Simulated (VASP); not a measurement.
A run of VASP 6.6.1:

INCAR

```
SYSTEM = Al
ALGO = Fast
EDIFF = 1E-8
ENCUT = 600
GGA = PS
IBRION = 6
ISIF = 3
ISMEAR = -1
LASPH = .TRUE.
LCHARG = .FALSE.
LREAL = .FALSE.
LWAVE = .FALSE.
NELM = 80
NFREE = 2
NSW = 1
POTIM = 0.015
PREC = Accurate
SIGMA = 0.15
```

File KPOINTS:

```
k-points
0
G
  18 18 10
  0 0 0
```

File POSCAR:

```
Al
1.0
    2.7889106666      0.0000000000      0.0000000000
   -1.3944553333      2.4152674862      0.0000000000
    0.0000000000      0.0000000000      4.5836370840
Al
2
Direct
    0.6666666667      0.3333333333      0.7500000000
    0.3333333333      0.6666666667      0.2500000000
```

Potentials or basis: VASP PAW PBE potentials, release 64 (Al).

Command:

```bash
$ cat potpaw_PBE.64/Al/POTCAR > POTCAR
$ mpirun -np 1 vasp_std > vasp.out
```

Hardware: 1 thread of Intel(R) Xeon(R) Platinum 8488C (Sapphire Rapids), with other jobs on the host.

Q: How long does it take, and how much memory?

A: Wall time 21 min on 1 thread of Intel(R) Xeon(R) Platinum 8488C (Sapphire Rapids), with other jobs on the host, peak memory 0.56 GiB. Counts: scf iterations 164, k points 222.
